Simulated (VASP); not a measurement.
# Sc2Al (P1) in VASP: notebook

Sc2Al is run at these levels: PBEsol; tasks: single point.

Everything below comes from runs of VASP 6.6.1. Logs are shortened: lines on timing, memory, paths and dates and some standing lists are left out, and cuts for length are marked.

## (1) The cell of the first run

The typed cell holds 6 atoms: a = 4.898 Å, b = 4.931 Å, c = 6.175 Å, α = 89.64°, β = 91.18°, γ = 120.63°.

## (2) Single point, PBEsol

The input, INCAR:

```
  PREC = Accurate
  ENCUT = 520
  EDIFF = 1E-7
  ISMEAR = 0
  SIGMA = 0.1
  LREAL = False
  LASPH = True
  NELM = 60
  ALGO = Normal
  ISIF = 2
  LWAVE = False
  LCHARG = True
  GGA = PS
  LELF = True
  LVHAR = True
  NBANDS = 34
```

The input, KPOINTS:

```
Automatic mesh
0
Gamma
  1 1 1
```

The input, POSCAR:

```
Sc2Al
1.0
    4.8975982271     -0.0366055545     -0.0507007564
   -2.4805004536      4.2613745402      0.0154381728
   -0.0638490692     -0.0144138432      6.1747536439
Sc Al
4 2
Direct
    0.0011442837     -0.0220988435     -0.0005929822
    0.0200119774      0.0055233594      0.4920684052
    0.3284685611      0.6788900254      0.7567703594
    0.6601932642      0.3298386481      0.2615353841
    0.3262094397      0.6574383080      0.2443870971
    0.6627271114      0.3065041705      0.7347099420
```

Potentials or basis: VASP PAW PBE potentials, release 64 (Sc_sv, Al).

The run is started by

```console
$ cat potpaw_PBE.64/Sc_sv/POTCAR potpaw_PBE.64/Al/POTCAR > POTCAR
$ mpirun -np 1 vasp_gam > vasp.out
```

OUTCAR:

```text
PREC = Accurate
   ENCUT = 520
   EDIFF = 1E-7
   ISMEAR = 0
   LREAL = False
   LASPH = True
   NELM = 60
   ISIF = 2
   GGA = PS

 ion  position               nearest neighbor table
   1  0.001  0.978  0.999-   2 3.04   3 3.09   5 3.12   2 3.14   3 3.19   4 3.19   4 3.20   5 3.25
                             5 3.25   6 3.26   6 3.26   6 3.28   3 3.34   4 3.39
   2  0.020  0.006  0.492-   1 3.04   6 3.07   4 3.08   1 3.14   3 3.15   5 3.17   4 3.19   5 3.21
                             6 3.21   4 3.23   5 3.27   3 3.29   6 3.33   3 3.37
   3  0.328  0.679  0.757-   6 2.67   6 2.81   5 3.01   6 3.02   1 3.09   2 3.15   5 3.17   1 3.19
                             2 3.29   1 3.34   2 3.37
   4  0.660  0.330  0.262-   5 2.81   5 2.82   5 2.85   6 2.92   2 3.08   1 3.19   2 3.19   1 3.20
                             2 3.23   6 3.26   1 3.39
   5  0.326  0.657  0.244-   4 2.81   4 2.82   4 2.85   3 3.01   1 3.12   3 3.17   2 3.17   2 3.21
                             1 3.25   1 3.25   2 3.27
   6  0.663  0.307  0.735-   3 2.67   3 2.81   4 2.92   3 3.02   2 3.07   2 3.21   4 3.26   1 3.26
                             1 3.26   1 3.28   2 3.33

  LATTYP: Found a triclinic cell.
 ALAT       =     4.8979974405
 B/A-ratio  =     1.0066897908
 C/A-ratio  =     1.2607398520
 COS(alpha) =     0.0063150947
 COS(beta)  =     0.0206722164
 COS(gamma) =     0.5095165334

  Lattice vectors:

 A1 = (   4.8975982271,  -0.0366055545,  -0.0507007564)
 A2 = (   2.4805004536,  -4.2613745402,  -0.0154381728)
 A3 = (   0.0638490692,   0.0144138432,  -6.1747536439)

Analysis of symmetry for initial positions (statically):
=====================================================================
 Subroutine PRICEL returns:
 Original cell was already a primitive cell.

 Routine SETGRP: Setting up the symmetry group for a
 triclinic supercell.

 Subroutine GETGRP returns: Found  1 space group operations
 (whereof  1 operations were pure point group operations)
 out of a pool of  2 trial point group operations.

The static configuration has the point symmetry C_1 .

Analysis of symmetry for dynamics (positions and initial velocities):
=====================================================================
 Subroutine PRICEL returns:
 Original cell was already a primitive cell.

 Routine SETGRP: Setting up the symmetry group for a
 triclinic supercell.

 Subroutine GETGRP returns: Found  1 space group operations
 (whereof  1 operations were pure point group operations)
 out of a pool of  2 trial point group operations.

The dynamic configuration has the point symmetry C_1 .

 Subroutine INISYM returns: Found  1 space group operations
 (whereof  1 operations are pure point group operations),
 and found     1 'primitive' translations

----------------------------------------------------------------------------------------

                                     Primitive cell

  volume of cell :     128.2950

  direct lattice vectors                    reciprocal lattice vectors
     4.897598227 -0.036605554 -0.050700756     0.205098800  0.119377121  0.002399456
    -2.480500454  4.261374540  0.015438173     0.001767497  0.235692848  0.000568459
    -0.063849069 -0.014413843  6.174753644     0.001679642  0.000390921  0.161968062

  length of vectors
     4.897997441  4.930764019  6.175100568     0.237322928  0.235700160  0.161977242

  position of ions in fractional coordinates (direct lattice)
     0.001144284  0.977901157  0.999407018
     0.020011977  0.005523359  0.492068405
     0.328468561  0.678890025  0.756770359
     0.660193264  0.329838648  0.261535384
     0.326209440  0.657438308  0.244387097
     0.662727111  0.306504170  0.734709942

  ion indices of the primitive-cell ions
   primitive index   ion index
                 1           1
                 2           2
                 3           3
                 4           4
                 5           5
                 6           6

----------------------------------------------------------------------------------------

 KPOINTS: Automatic mesh

Automatic generation of k-mesh.
 Grid dimensions read from file:
 generate k-points for:    1    1    1

 Generating k-lattice:

  Cartesian coordinates                     Fractional coordinates (reciprocal lattice)
     0.205098800  0.119377121  0.002399456     1.000000000 -0.000000000 -0.000000000
     0.001767497  0.235692848  0.000568459    -0.000000000  1.000000000 -0.000000000
     0.001679642  0.000390921  0.161968062     0.000000000 -0.000000000  1.000000000

  Length of vectors
     0.237322928  0.235700160  0.161977242

  Shift w.r.t. Gamma in fractional coordinates (k-lattice)
     0.000000000  0.000000000  0.000000000

 Subroutine IBZKPT returns following result:
 ===========================================

 Found      1 irreducible k-points:

 Following reciprocal coordinates:
            Coordinates               Weight
  0.000000  0.000000  0.000000      1.000000
   k-points           NKPTS =      1   k-points in BZ     NKDIM =      1   number of bands    NBANDS=     34
   number of dos      NEDOS =    301   number of ions     NIONS =      6
   total plane-waves  NPLWV =  69120
   dimension x,y,z NGX =    36 NGY =   40 NGZ =   48
   dimension x,y,z NGXF=    72 NGYF=   80 NGZF=   96
   ions per type =               4   2
   NGX,Y,Z   is equivalent  to a cutoff of  12.22, 13.49, 12.92 a.u.
   NGXF,Y,Z  is equivalent  to a cutoff of  24.44, 26.97, 25.85 a.u.
 SYSTEM =  unknown system
   PREC   = accura    normal or accurate (medium, high low for compatibility)
   ISTART =      0    job   : 0-new  1-cont  2-samecut
   ICHARG =      2    charge: 1-file 2-atom 10-const
   ISPIN  =      1    spin polarized calculation?
   LNONCOLLINEAR =      F non collinear calculations
   LSORBIT =      F    spin-orbit coupling
   LASPH  =      T    aspherical Exc in radial PAW
   ENCUT  =  520.0 eV  38.22 Ry    6.18 a.u.   9.11  9.17 11.48*2*pi/ulx,y,z
   NELM   =     60;   NELMIN=  2; NELMDL= -5     # of ELM steps
   EDIFF  = 0.1E-06   stopping-criterion for ELM
   LREAL  =      F    real-space projection
   EDIFFG = 0.1E-05   stopping-criterion for IOM
   NSW    =      0    number of steps for IOM
   IBRION =     -1    ionic relax: 0-MD 1-quasi-New 2-CG
   NFREE  =      0    steps in history (QN), initial steepest desc. (CG)
   ISIF   =      2    stress and relaxation
   ISYM   =      2    0-nonsym 1-usesym 2-fastsym
   POTIM  = 0.5000    time-step for ionic-motion
   TEBEG  =    0.0;   TEEND  =   0.0 temperature during run
   PSTRESS=    0.0 pullay stress
   NELECT =      50.0000    total number of electrons
   NUPDOWN=      -1.0000    fix difference up-down
   EMIN   =  10.00;   EMAX   =-10.00  energy-range for DOS
   EFERMI =   0.00;   METHOD = LEGACY
   ISMEAR =     0;   SIGMA  =   0.10  broadening in eV -4-tet -1-fermi 0-gaus
   EFERMI_NEDOS =   21; number of points for ismear=-14 and -15
   IALGO  =     38    algorithm
   IMIX   =      4    mixing-type and parameters
     AMIX     =   0.40;   BMIX     =  1.00
     AMIX_MAG =   1.60;   BMIX_MAG =  1.00
  volume/ion in A,a.u.               =      21.38       144.30
  Fermi-wavevector in a.u.,A,eV,Ry     =   1.195808  2.259750 19.455750  1.429957
  Thomas-Fermi vector in A             =   2.331764
   LORBIT       =      0    0 simple, 1 ext, 2 COOP (PROOUT), +10 PAW based schemes
   GGA     = PS    functional components
   LHFCALC =     F    Hartree Fock is set to
   AEXX    =    0.0000 exact exchange contribution
   IVDW    =     0    specifies the selected vdW correction
   LEPSILON=     F    determine dielectric tensor
   LRPA    =     F    only Hartree local field effects (RPA)
 non-spin polarized calculation
 Gauss-broadening in eV      SIGMA  =   0.10
  energy-cutoff  :      520.00
  volume of cell :      128.30
 maximum number of plane-waves:      1731
   NGX = 19   NGY = 19   NGZ = 23

 number of electron      50.0000000 magnetization

 Free energy of the ion-electron system (eV)
  ---------------------------------------------------
  ext. energy  EPLUGINS =         0.00000000
  ---------------------------------------------------
  free energy    TOTEN  =       -35.33004918 eV

  energy without entropy =      -35.22019544  energy(sigma->0) =      -35.27512231

 E-fermi :   4.5546     XC(G=0): -10.0931

 val. band max:        4.5328926643   @ k =   0.0000   0.0000   0.0000
 cond. band min:       4.5754345474   @ k =   0.0000   0.0000   0.0000
 fundamental gap:      0.0425418831
 Fermi energy:         4.5546120727

 k-point     1 :       0.0000    0.0000    0.0000
  band No.  band energies     occupation
      1     -44.1166      2.00000
      2     -44.0388      2.00000
      3     -43.6998      2.00000
      4     -43.6764      2.00000
      5     -22.9765      2.00000
      6     -22.9387      2.00000
      7     -22.9082      2.00000
      8     -22.8327      2.00000
      9     -22.8191      2.00000
     10     -22.7107      2.00000
     11     -22.6874      2.00000
     12     -22.5747      2.00000
     13     -22.4372      2.00000
     14     -22.3885      2.00000
     15     -22.3704      2.00000
     16     -22.3360      2.00000
     17      -2.4197      2.00000
     18       0.3545      2.00000
     19       1.8747      2.00000
     20       3.0573      2.00000
     21       3.1370      2.00000
     22       4.1890      2.00000
     23       4.2965      1.99974
     24       4.3710      1.99059
     25       4.5329      1.24128
     26       4.5754      0.76840
     27       4.9437      0.00000
     28       4.9771      0.00000
     29       6.5511      0.00000
     30       6.9415      0.00000
     31       7.1269      0.00000
     32       7.2131      0.00000
     33       7.7693      0.00000
     34       7.8957      0.00000

------------------------ aborting loop because EDIFF is reached ----------------------------------------

  FORCE on cell =-STRESS in cart. coord.  units (eV):
  Direction    XX          YY          ZZ          XY          YZ          ZX
  --------------------------------------------------------------------------------------
  -------------------------------------------------------------------------------------
  Total      -11.7551326    -10.8255780     -3.3886149      0.7210693      0.1285093      0.6892561
  in kB     -146.8007310   -135.1922453    -42.3177827      9.0048751      1.6048525      8.6075845
  external PRESSURE =    -108.1035863 kB  Pullay stress =       0.0000000 kB

 VOLUME and BASIS-vectors are now :
 -----------------------------------------------------------------------------
  energy-cutoff  :      520.00
  volume of cell :      128.30
      direct lattice vectors                 reciprocal lattice vectors
     4.897598227 -0.036605554 -0.050700756     0.205098800  0.119377121  0.002399456
    -2.480500454  4.261374540  0.015438173     0.001767497  0.235692848  0.000568459
    -0.063849069 -0.014413843  6.174753644     0.001679642  0.000390921  0.161968062

 POSITION                                       TOTAL-FORCE (eV/Angst)
 -----------------------------------------------------------------------------------
     -2.48389      4.15276      6.18613        -0.161274      0.510739      0.259633
      0.05289      0.01571      3.03747        -0.319801     -0.258195      0.874943
     -0.12360      2.87007      4.66670         0.619098     -0.976369     -0.459361
      2.39850      1.37763      1.58654         0.241529     -0.165053     -0.659420
     -0.04874      2.78613      1.50264        -0.069320      0.175889     -0.112683
      2.43858      1.27128      4.50778        -0.310232      0.712989      0.096889
 -----------------------------------------------------------------------------------
    total drift:                                0.000045      0.000083      0.000452

  FREE ENERGIE OF THE ION-ELECTRON SYSTEM (eV)
  ---------------------------------------------------
  free  energy   TOTEN  =       -35.3300491767 eV

  energy  without entropy=      -35.2201954425  energy(sigma->0) =      -35.27512231
```

Run time: 41 s. Hardware: 1 thread of Intel Xeon Platinum 8259CL at 2.50GHz (Skylake/Cascade Lake), shared host; peak memory 0.23 GiB.

What came out:

```
Free energy   : -35.3300 eV
Pressure      : -10.8 GPa
Largest force : 1.244 eV/Å
```

Forces on the atoms (eV/Å):
```
Sc  -0.161  0.511  0.260
Sc  -0.320 -0.258  0.875
Sc   0.619 -0.976 -0.459
Sc   0.242 -0.165 -0.659
Al  -0.069  0.176 -0.113
Al  -0.310  0.713  0.097
```

Stress tensor (GPa, compression positive):
```
-14.68   0.90   0.86
  0.90 -13.52   0.16
  0.86   0.16  -4.23
```

Caveat: the k points lie up to 1.48 Å⁻¹ apart, too coarse for converged energies, forces and pressures; the PAW data sets were made with another functional, which shifts forces and pressure a little.

## (3) Single point, PBEsol

The input, INCAR:

```
  ALGO = Normal
  EDIFF = 1E-6
  ENCUT = 520
  GGA = PS
  ISIF = 2
  ISMEAR = 0
  LASPH = True
  LCHARG = True
  LELF = True
  LREAL = False
  LVHAR = True
  LWAVE = False
  NBANDS = 34
  NELM = 80
  PREC = Accurate
  SIGMA = 0.1
```

The input, KPOINTS:

```
k-points
0
Gamma
  2 2 1
```

POSCAR is that of step 2.

Potentials or basis: VASP PAW PBE potentials, release 64 (Sc_sv, Al).

The run is started by

```console
$ cat potpaw_PBE.64/Sc_sv/POTCAR potpaw_PBE.64/Al/POTCAR > POTCAR
$ mpirun -np 1 vasp_std > vasp.out
```

OUTCAR:

```text
EDIFF = 1E-6
   ENCUT = 520
   GGA = PS
   ISIF = 2
   ISMEAR = 0
   LASPH = True
   LREAL = False
   NELM = 80
   PREC = Accurate

 ion  position               nearest neighbor table
   1  0.001  0.978  0.999-   2 3.04   3 3.09   5 3.12   2 3.14   3 3.19   4 3.19   4 3.20   5 3.25
                             5 3.25   6 3.26   6 3.26   6 3.28   3 3.34   4 3.39
   2  0.020  0.006  0.492-   1 3.04   6 3.07   4 3.08   1 3.14   3 3.15   5 3.17   4 3.19   5 3.21
                             6 3.21   4 3.23   5 3.27   3 3.29   6 3.33   3 3.37
   3  0.328  0.679  0.757-   6 2.67   6 2.81   5 3.01   6 3.02   1 3.09   2 3.15   5 3.17   1 3.19
                             2 3.29   1 3.34   2 3.37
   4  0.660  0.330  0.262-   5 2.81   5 2.82   5 2.85   6 2.92   2 3.08   1 3.19   2 3.19   1 3.20
                             2 3.23   6 3.26   1 3.39
   5  0.326  0.657  0.244-   4 2.81   4 2.82   4 2.85   3 3.01   1 3.12   3 3.17   2 3.17   2 3.21
                             1 3.25   1 3.25   2 3.27
   6  0.663  0.307  0.735-   3 2.67   3 2.81   4 2.92   3 3.02   2 3.07   2 3.21   4 3.26   1 3.26
                             1 3.26   1 3.28   2 3.33

  LATTYP: Found a triclinic cell.
 ALAT       =     4.8979974405
[... 177 lines left out ...]
 fundamental gap:      0.0390049366
 Fermi energy:         4.2547977722

 k-point     1 :       0.0000    0.0000    0.0000
  band No.  band energies     occupation
      1     -44.8404      2.00000
      2     -44.8173      2.00000
      3     -44.5954      2.00000
      4     -44.5338      2.00000
      5     -23.6254      2.00000
      6     -23.6045      2.00000
[... 137 lines left out ...]
     33       6.4429      0.00000
     34       6.6742      0.00000

------------------------ aborting loop because EDIFF is reached ----------------------------------------

  FORCE on cell =-STRESS in cart. coord.  units (eV):
  Direction    XX          YY          ZZ          XY          YZ          ZX
  --------------------------------------------------------------------------------------
  -------------------------------------------------------------------------------------
  Total       -1.3304820     -0.6782609      1.1748242      0.9552381      0.1209185      0.6920831
  in kB      -16.6153580     -8.4702741     14.6714681     11.9292279      1.5100573      8.6428888
  external PRESSURE =      -3.4713880 kB  Pullay stress =       0.0000000 kB

 VOLUME and BASIS-vectors are now :
 -----------------------------------------------------------------------------
  energy-cutoff  :      520.00
  volume of cell :      128.30
      direct lattice vectors                 reciprocal lattice vectors
     4.897598227 -0.036605554 -0.050700756     0.205098800  0.119377121  0.002399456
    -2.480500454  4.261374540  0.015438173     0.001767497  0.235692848  0.000568459
    -0.063849069 -0.014413843  6.174753644     0.001679642  0.000390921  0.161968062

 POSITION                                       TOTAL-FORCE (eV/Angst)
 -----------------------------------------------------------------------------------
     -2.48389      4.15276      6.18613        -0.267845      0.503952     -0.258618
      0.05289      0.01571      3.03747        -0.456427     -0.381495      0.190925
     -0.12360      2.87007      4.66670         0.550315     -0.963945     -0.115753
      2.39850      1.37763      1.58654         0.239181     -0.076759     -0.260510
     -0.04874      2.78613      1.50264         0.127754      0.115666      0.112937
      2.43858      1.27128      4.50778        -0.192978      0.802581      0.331018
 -----------------------------------------------------------------------------------
    total drift:                               -0.000154     -0.000211      0.000108

  FREE ENERGIE OF THE ION-ELECTRON SYSTEM (eV)
  ---------------------------------------------------
  free  energy   TOTEN  =       -35.9660201327 eV

  energy  without entropy=      -35.9284357625  energy(sigma->0) =      -35.94722795
```

stdout:

```text
POSCAR found type information on POSCAR ScAl
 POSCAR found :  2 types and       6 ions
 scaLAPACK will be used
 -----------------------------------------------------------------------------
|                                                                             |
|                                                                             |
|     You enforced a specific xc type in the INCAR file but a different       |
|     I HOPE YOU KNOW WHAT YOU ARE DOING!                                     |
|                                                                             |
 -----------------------------------------------------------------------------

 LDA part: xc-table for (Slater+PW92), standard interpolation
 POSCAR, INCAR and KPOINTS ok, starting setup
 FFT: planning ... GRIDC
 FFT: planning ... GRID_SOFT
 FFT: planning ... GRID
 WAVECAR not read
 entering main loop
```

Run time: 39 s. Hardware: 1 thread of Intel Xeon Platinum 8259CL at 2.50GHz (Skylake/Cascade Lake), shared host; peak memory 0.23 GiB.

What came out:

| Property | Result |
| --- | --- |
| Free energy | -35.9660 eV |
| Pressure | -0.3 GPa |
| Largest force | 1.116 eV/Å |

Forces on the atoms (eV/Å):
```
Sc  -0.268  0.504 -0.259
Sc  -0.456 -0.381  0.191
Sc   0.550 -0.964 -0.116
Sc   0.239 -0.077 -0.261
Al   0.128  0.116  0.113
Al  -0.193  0.803  0.331
```

Stress tensor (GPa, compression positive):
```
-1.66  1.19  0.86
 1.19 -0.85  0.15
 0.86  0.15  1.47
```

Caveat: the k points lie up to 1.02 Å⁻¹ apart, too coarse for converged energies, forces and pressures; the PAW data sets were made with another functional, which shifts forces and pressure a little.
